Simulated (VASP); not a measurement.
# MgO (rocksalt type) (Fm-3m) in VASP: notebook, part 2 of 3

VASP 6.6.1.

## (4) Electric field gradients, PBE (volume scaled by 0.97)

INCAR

```
SYSTEM = MgO
  PREC = Accurate
  ENCUT = 520
  EDIFF = 1E-8
  ISMEAR = -1
  SIGMA = 0.05
  LREAL = .FALSE.
  LASPH = .TRUE.
  NELM = 100
  ALGO = Normal
  ISIF = 2
  LWAVE = .FALSE.
  LCHARG = .FALSE.
  GGA = PE
  LEFG = .TRUE.
  NBANDS = 11
```

KPOINTS

```
Automatic mesh
0
G
  16 16 16
  0 0 0
```

POSCAR

```
MgO
1.0
    0.0000000000      2.1054329998      2.1054329998
    2.1054329998      0.0000000000      2.1054329998
    2.1054329998      2.1054329998      0.0000000000
Mg O
1 1
Direct
    0.0000000000      0.0000000000      0.0000000000
    0.5000000000      0.5000000000      0.5000000000
```

Potentials or basis: VASP PAW PBE potentials, release 64 (Mg, O).

On the command line:

```sh
> cat potpaw_PBE.64/Mg/POTCAR potpaw_PBE.64/O/POTCAR > POTCAR
> mpirun -np 1 vasp_std > vasp.out
```

OUTCAR:

```text
SYSTEM = MgO
   PREC = Accurate
   ENCUT = 520
   EDIFF = 1E-8
   ISMEAR = -1
   LREAL = .FALSE.
   LASPH = .TRUE.
   NELM = 100
   ISIF = 2
   GGA = PE

 ion  position               nearest neighbor table
   1  0.000  0.000  0.000-   2 2.11   2 2.11   2 2.11   2 2.11   2 2.11   2 2.11
   2  0.500  0.500  0.500-   1 2.11   1 2.11   1 2.11   1 2.11   1 2.11   1 2.11

  LATTYP: Found a face centered cubic cell.
 ALAT       =     4.2108659996

  Lattice vectors:

 A1 = (   0.0000000000,   2.1054329998,   2.1054329998)
 A2 = (   2.1054329998,   0.0000000000,   2.1054329998)
 A3 = (   2.1054329998,   2.1054329998,   0.0000000000)

Analysis of symmetry for initial positions (statically):
=====================================================================
 Subroutine PRICEL returns:
 Original cell was already a primitive cell.

 Routine SETGRP: Setting up the symmetry group for a
 face centered cubic supercell.

 Subroutine GETGRP returns: Found 48 space group operations
 (whereof 48 operations were pure point group operations)
 out of a pool of 48 trial point group operations.

The static configuration has the point symmetry O_h .

Analysis of symmetry for dynamics (positions and initial velocities):
=====================================================================
 Subroutine PRICEL returns:
 Original cell was already a primitive cell.

 Routine SETGRP: Setting up the symmetry group for a
 face centered cubic supercell.

 Subroutine GETGRP returns: Found 48 space group operations
 (whereof 48 operations were pure point group operations)
 out of a pool of 48 trial point group operations.

The dynamic configuration has the point symmetry O_h .

[... 163 lines left out ...]
      9      22.9169      0.00000
     10      24.6922      0.00000
     11      24.6922      0.00000
[... 309 lines left out ...]
 k-point    24 :      -0.0625    0.0625    0.0000
  band No.  band energies     occupation
      1     -13.9644      2.00000
      2       2.5484      2.00000
      3       3.0651      2.00000
      4       3.1465      2.00000
      5       8.5858      0.00000
      6      17.6995      0.00000
      7      19.2332      0.00000
      8      19.2600      0.00000
      9      23.5415      0.00000
     10      24.3343      0.00000
     11      24.6880      0.00000

 [... further k-points ...]
[... 5 lines left out ...]
  --------------------------------------------------------------------------------------
  -------------------------------------------------------------------------------------
  Total        0.4785437      0.4785437      0.4785437      0.0000000     -0.0000000     -0.0000000
  in kB       41.0750357     41.0750357     41.0750357      0.0000000     -0.0000000     -0.0000000
  external PRESSURE =      41.0750357 kB  Pullay stress =       0.0000000 kB

 VOLUME and BASIS-vectors are now :
 -----------------------------------------------------------------------------
  energy-cutoff  :      520.00
  volume of cell :       18.67
      direct lattice vectors                 reciprocal lattice vectors
     0.000000000  2.105433000  2.105433000    -0.237480841  0.237480841  0.237480841
     2.105433000  0.000000000  2.105433000     0.237480841 -0.237480841  0.237480841
     2.105433000  2.105433000  0.000000000     0.237480841  0.237480841 -0.237480841

 POSITION                                       TOTAL-FORCE (eV/Angst)
 -----------------------------------------------------------------------------------
      0.00000      0.00000      0.00000        -0.000000      0.000000      0.000000
      2.10543      2.10543      2.10543         0.000000     -0.000000     -0.000000
 -----------------------------------------------------------------------------------
    total drift:                               -0.000000     -0.000000      0.000000

  FREE ENERGIE OF THE ION-ELECTRON SYSTEM (eV)
  ---------------------------------------------------
  free  energy   TOTEN  =       -11.9051298231 eV

  energy  without entropy=      -11.9051298231  energy(sigma->0) =      -11.90512982

 Electric field gradients (V/A^2)
---------------------------------------------------------------------
 ion       V_xx      V_yy      V_zz      V_xy      V_xz      V_yz
---------------------------------------------------------------------
   1      -0.000     0.000     0.000     0.000     0.000     0.000
   2       0.000    -0.000    -0.000    -0.002    -0.002    -0.002
---------------------------------------------------------------------

 Electric field gradients after diagonalization (V/A^2)
 (convention: |V_zz| > |V_xx| > |V_yy|)
----------------------------------------------------------------------
 ion       V_xx      V_yy      V_zz     asymmetry (V_yy - V_xx)/ V_zz
----------------------------------------------------------------------
   1      -0.000    -0.000     0.000       0.000
   2       0.002     0.002    -0.004       0.000
----------------------------------------------------------------------

           NMR quadrupolar parameters

 Cq : quadrupolar parameter    Cq=e*Q*V_zz/h
 eta: asymmetry parameters     (V_yy - V_xx)/ V_zz
 Q  : nuclear electric quadrupole moment in mb (millibarn)
----------------------------------------------------------------------
 ion       Cq(MHz)       eta       Q (mb)
----------------------------------------------------------------------
   1       0.000       0.000       1.000
   2      -0.000       0.000       1.000
----------------------------------------------------------------------
```

Wall time 16 s (1 thread of Intel Xeon 6975P-C, shared host); peak memory 0.16 GiB.

Results:

| Quantity | Value |
| --- | --- |
| Free energy | -11.9051 eV |
| Pressure | 4.1 GPa |
| Band gap on the k mesh | 4.73 eV, direct |

Caveat: without QUAD_EFG the Cq values of the log hold for a quadrupole moment of 1 mb, not for the nuclei. A k mesh can miss the band edges.

## (5) Electric field gradients, PBE

INCAR

```
SYSTEM = MgO
PREC = Accurate ; ENCUT = 520
EDIFF = 1E-8 ; ISMEAR = -1
SIGMA = 0.05 ; LREAL = .FALSE.
LASPH = .TRUE. ; NELM = 80
ALGO = Normal ; ISIF = 2
LWAVE = .FALSE. ; LCHARG = .FALSE.
GGA = PE ; LEFG = .TRUE.
NBANDS = 11
```

KPOINTS

```
regular mesh
0
G
  16 16 16
  0 0 0
```

POSCAR

```
MgO
1.0
    0.0000000000      2.1269184940      2.1269184940
    2.1269184940      0.0000000000      2.1269184940
    2.1269184940      2.1269184940      0.0000000000
Mg O
1 1
Direct
    0.0000000000      0.0000000000      0.0000000000
    0.5000000000      0.5000000000      0.5000000000
```

Potentials or basis: VASP PAW PBE potentials, release 64 (Mg, O).

On the command line:

```sh
> cat potpaw_PBE.64/Mg/POTCAR potpaw_PBE.64/O/POTCAR > POTCAR
> mpirun -np 1 vasp_std > vasp.out
```

OUTCAR:

```text
SYSTEM = MgO
   PREC = Accurate
   ENCUT = 520
   EDIFF = 1E-8
   ISMEAR = -1
   LREAL = .FALSE.
   LASPH = .TRUE.
   NELM = 80
   ISIF = 2
   GGA = PE

 ion  position               nearest neighbor table
   1  0.000  0.000  0.000-   2 2.13   2 2.13   2 2.13   2 2.13   2 2.13   2 2.13
   2  0.500  0.500  0.500-   1 2.13   1 2.13   1 2.13   1 2.13   1 2.13   1 2.13

  LATTYP: Found a face centered cubic cell.
 ALAT       =     4.2538369880

  Lattice vectors:

 A1 = (   0.0000000000,   2.1269184940,   2.1269184940)
 A2 = (   2.1269184940,   0.0000000000,   2.1269184940)
 A3 = (   2.1269184940,   2.1269184940,   0.0000000000)

Analysis of symmetry for initial positions (statically):
=====================================================================
 Subroutine PRICEL returns:
 Original cell was already a primitive cell.

 Routine SETGRP: Setting up the symmetry group for a
 face centered cubic supercell.

 Subroutine GETGRP returns: Found 48 space group operations
 (whereof 48 operations were pure point group operations)
 out of a pool of 48 trial point group operations.

The static configuration has the point symmetry O_h .

Analysis of symmetry for dynamics (positions and initial velocities):
=====================================================================
 Subroutine PRICEL returns:
 Original cell was already a primitive cell.

 Routine SETGRP: Setting up the symmetry group for a
 face centered cubic supercell.

 Subroutine GETGRP returns: Found 48 space group operations
 (whereof 48 operations were pure point group operations)
 out of a pool of 48 trial point group operations.

The dynamic configuration has the point symmetry O_h .

[... 162 lines left out ...]
      9      22.4394      0.00000
     10      24.1796      0.00000
     11      24.1796      0.00000
[... 309 lines left out ...]
 k-point    24 :      -0.0625    0.0625    0.0000
  band No.  band energies     occupation
      1     -14.0418      2.00000
      2       2.3283      2.00000
      3       2.8448      2.00000
      4       2.9247      2.00000
      5       8.0730      0.00000
      6      17.3153      0.00000
      7      18.8095      0.00000
      8      18.8566      0.00000
      9      22.9745      0.00000
     10      23.7830      0.00000
     11      24.1575      0.00000

 [... further k-points ...]
[... 5 lines left out ...]
  --------------------------------------------------------------------------------------
  -------------------------------------------------------------------------------------
  Total       -0.0883288     -0.0883288     -0.0883288      0.0000000      0.0000000     -0.0000000
  in kB       -7.3541152     -7.3541152     -7.3541152      0.0000000      0.0000000     -0.0000000
  external PRESSURE =      -7.3541152 kB  Pullay stress =       0.0000000 kB

 VOLUME and BASIS-vectors are now :
 -----------------------------------------------------------------------------
  energy-cutoff  :      520.00
  volume of cell :       19.24
      direct lattice vectors                 reciprocal lattice vectors
     0.000000000  2.126918494  2.126918494    -0.235081881  0.235081881  0.235081881
     2.126918494  0.000000000  2.126918494     0.235081881 -0.235081881  0.235081881
     2.126918494  2.126918494  0.000000000     0.235081881  0.235081881 -0.235081881

 POSITION                                       TOTAL-FORCE (eV/Angst)
 -----------------------------------------------------------------------------------
      0.00000      0.00000      0.00000         0.000000      0.000000     -0.000000
      2.12692      2.12692      2.12692        -0.000000     -0.000000      0.000000
 -----------------------------------------------------------------------------------
    total drift:                               -0.000000     -0.000000      0.000000

  FREE ENERGIE OF THE ION-ELECTRON SYSTEM (eV)
  ---------------------------------------------------
  free  energy   TOTEN  =       -11.9116909408 eV

  energy  without entropy=      -11.9116909408  energy(sigma->0) =      -11.91169094

 Electric field gradients (V/A^2)
---------------------------------------------------------------------
 ion       V_xx      V_yy      V_zz      V_xy      V_xz      V_yz
---------------------------------------------------------------------
   1       0.000     0.000    -0.000     0.000     0.000     0.000
   2      -0.000    -0.000    -0.000    -0.002    -0.002    -0.002
---------------------------------------------------------------------

 Electric field gradients after diagonalization (V/A^2)
 (convention: |V_zz| > |V_xx| > |V_yy|)
----------------------------------------------------------------------
 ion       V_xx      V_yy      V_zz     asymmetry (V_yy - V_xx)/ V_zz
----------------------------------------------------------------------
   1      -0.000    -0.000     0.000       0.000
   2       0.002     0.002    -0.005       0.000
----------------------------------------------------------------------

           NMR quadrupolar parameters

 Cq : quadrupolar parameter    Cq=e*Q*V_zz/h
 eta: asymmetry parameters     (V_yy - V_xx)/ V_zz
 Q  : nuclear electric quadrupole moment in mb (millibarn)
----------------------------------------------------------------------
 ion       Cq(MHz)       eta       Q (mb)
----------------------------------------------------------------------
   1       0.000       0.000       1.000
   2      -0.000       0.000       1.000
----------------------------------------------------------------------
```

Run time: 18 s. Hardware: 1 thread of Intel Xeon 6975P-C, shared host; peak memory 0.16 GiB.

What came out:

```
Free energy            : -11.9117 eV
Pressure               : -0.7 GPa
Band gap on the k mesh : 4.44 eV, direct
```

Levels at points of the mesh, in eV from the valence-band top:
```
           k point  band 1  band 2  band 3  band 4  band 5  band 6  band 7  band 8
(0.00, 0.00, 0.00)  -17.11    0.00    0.00    0.00    4.44   15.63   15.63   15.63
(0.50, 0.00, 0.00)  -15.90   -4.49   -0.62   -0.62    7.71   12.27   16.01   16.01
(0.50, 0.50, 0.00)  -15.66   -3.96   -1.31   -1.31    9.08    9.65   12.79   18.52
```

Caveat: without QUAD_EFG the Cq values of the log hold for a quadrupole moment of 1 mb, not for the nuclei. A k mesh can miss the band edges.

## (6) Electric field gradients, PBE (volume scaled by 1.03)

INCAR

```
PREC = Accurate
ENCUT = 520
EDIFF = 1E-8
ISMEAR = -1
SIGMA = 0.05
LREAL = F
LASPH = T
NELM = 100
ALGO = Normal
ISIF = 2
LWAVE = F
LCHARG = F
GGA = PE
LEFG = T
NBANDS = 11
```

KPOINTS

```
regular mesh
0
Gamma
  16 16 16
```

POSCAR

```
MgO
1.0
    0.0000000000      2.1479784625      2.1479784625
    2.1479784625      0.0000000000      2.1479784625
    2.1479784625      2.1479784625      0.0000000000
Mg O
1 1
Direct
    0.0000000000      0.0000000000      0.0000000000
    0.5000000000      0.5000000000      0.5000000000
```

Potentials or basis: VASP PAW PBE potentials, release 64 (Mg, O).

On the command line:

```sh
> cat potpaw_PBE.64/Mg/POTCAR potpaw_PBE.64/O/POTCAR > POTCAR
> mpirun -np 1 vasp_std > vasp.out
```

OUTCAR:

```text
PREC = Accurate
   ENCUT = 520
   EDIFF = 1E-8
   ISMEAR = -1
   LREAL = F
   LASPH = T
   NELM = 100
   ISIF = 2
   GGA = PE

 ion  position               nearest neighbor table
   1  0.000  0.000  0.000-   2 2.15   2 2.15   2 2.15   2 2.15   2 2.15   2 2.15
   2  0.500  0.500  0.500-   1 2.15   1 2.15   1 2.15   1 2.15   1 2.15   1 2.15

  LATTYP: Found a face centered cubic cell.
 ALAT       =     4.2959569250

  Lattice vectors:

 A1 = (   0.0000000000,   2.1479784625,   2.1479784625)
 A2 = (   2.1479784625,   0.0000000000,   2.1479784625)
[... 547 lines left out ...]
  ---------------------------------------------------
  free  energy   TOTEN  =       -11.9020751875 eV

  energy  without entropy=      -11.9020751875  energy(sigma->0) =      -11.90207519

 Electric field gradients (V/A^2)
---------------------------------------------------------------------
 ion       V_xx      V_yy      V_zz      V_xy      V_xz      V_yz
---------------------------------------------------------------------
   1       0.000    -0.000    -0.000     0.000     0.000     0.000
   2       0.000    -0.000    -0.000    -0.002    -0.002    -0.002
---------------------------------------------------------------------

 Electric field gradients after diagonalization (V/A^2)
 (convention: |V_zz| > |V_xx| > |V_yy|)
----------------------------------------------------------------------
 ion       V_xx      V_yy      V_zz     asymmetry (V_yy - V_xx)/ V_zz
----------------------------------------------------------------------
   1      -0.000    -0.000     0.000       0.000
   2       0.002     0.002    -0.004       0.000
----------------------------------------------------------------------

           NMR quadrupolar parameters

 Cq : quadrupolar parameter    Cq=e*Q*V_zz/h
 eta: asymmetry parameters     (V_yy - V_xx)/ V_zz
 Q  : nuclear electric quadrupole moment in mb (millibarn)
----------------------------------------------------------------------
 ion       Cq(MHz)       eta       Q (mb)
----------------------------------------------------------------------
   1       0.000       0.000       1.000
   2      -0.000       0.000       1.000
----------------------------------------------------------------------
```

It took 18 s on 1 thread of Intel Xeon 6975P-C, shared host; peak memory 0.16 GiB.

Results:

- Free energy: -11.9021 eV
- Pressure: -4.9 GPa
- Band gap on the k mesh: 4.17 eV, direct

Caveat: without QUAD_EFG the Cq values of the log hold for a quadrupole moment of 1 mb, not for the nuclei.

(Part 2 of 3 ends here.)
